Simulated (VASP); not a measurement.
Crystal: Ba3SbS2.

```
Ba Sb S
1.0
     3.97806    0.00000    0.00000
     0.00000    3.97806    0.00000
     0.00000    0.00000   14.80317
Ba Sb S
3 1 2
Direct
  0.00000 0.00000 0.66477
  0.00000 0.00000 0.33523
  0.50000 0.50000 0.50000
  0.00000 0.00000 0.00000
  0.50000 0.50000 0.86814
  0.50000 0.50000 0.13186
```

The cell was generated, and may not be a known phase.

```yaml
Program: VASP 6.6.1
Task: relaxation of cell and atoms
Functional: PBE
Potentials_or_basis: VASP PAW PBE potentials, release 64 (Ba_sv, Sb, S)
Cutoff: 600 eV
k_mesh: 4 × 4 × 2
Occupations: gaussian, width 0.1 eV
Spin: no spin polarisation
```

At the start: pressure -2.2 GPa; volume 39.04 Å³/atom.

How do energy, volume and symmetry change on relaxing?

Over 58 steps the energy falls by 1502.7 meV/atom and the volume is 44.45 Å³/atom (+13.8 %); space group P4/mmm (No. 123, to 0.1 Å) before and after.

The path:
```
step  energy change (eV)  largest force (eV/Å)  pressure (GPa)  volume (Å³)
   1              0.0000                2.3172           -2.23       234.26
   3             -1.9010                2.1288            5.01       166.45
   5             -3.0072                1.2016            9.39       169.64
   7             -4.2664                1.6826            3.24       215.78
   9             -4.9402                0.7108            0.33       235.36
  11             -5.1881                0.6068           -0.72       238.87
  13             -5.2773                0.3276            0.65       228.59
  15             -5.3427                0.2532            0.16       239.22
  17             -5.3737                0.3358           -0.17       257.76
  19             -5.5417                0.3166           -0.16       277.98
  21             -5.4995                1.0372           -1.77       368.96
  23             -5.8400                0.5667           -0.88       328.12
  25             -5.9759                0.6267           -0.98       340.87
  27             -5.9921                0.7809           -1.07       344.44
  29             -6.5273                0.7975           -0.55       324.90
  31             -6.5511                0.8386           -0.55       320.48
  33             -6.7059                0.7508            1.12       294.70
  35             -6.8571                0.8718            1.05       291.83
  37             -7.5740                1.2522            0.56       276.87
  39             -7.9556                1.2745            0.58       263.40
  41             -8.2183                1.0524           -0.16       268.66
  43             -8.5543                0.5888           -0.36       275.48
  45             -8.7997                0.6660            0.15       272.42
  47             -8.9107                0.4439           -0.26       274.77
  49             -8.9719                0.2792            0.03       267.84
  51             -9.0074                0.1386           -0.12       266.49
  53             -9.0123                0.0967            0.10       264.58
  55             -9.0153                0.0502            0.04       265.46
  57             -9.0158                0.0417            0.00       266.13
  58             -9.0160                0.0362           -0.03       266.70
```

Final structure:
```
Ba Sb S
1.0
     4.23164    0.00000    0.00000
     0.00000    4.23164    0.00000
     0.00000    0.00000   14.89389
Ba Sb S
3 1 2
Cartesian
  0.0000 0.0000 11.4360
  0.0000 0.0000 3.4579
  2.1158 2.1158 7.4469
  0.0000 0.0000 0.0000
  2.1158 2.1158 10.4348
  2.1158 2.1158 4.4591
```

Caveat: the k points lie up to 0.37 Å⁻¹ apart in the final cell, too coarse for converged energies and pressures of a metal; an odd number of electrons without spin polarisation forces a metal; a magnetic or distorted state may lie lower.

The PBE cell relaxation behind this (6 atoms in its input) took 84 min on one MPI rank of virtual AMD Turin. Command: `mpirun -np 1 vasp_std > vasp.out`. The host was shared with other jobs.
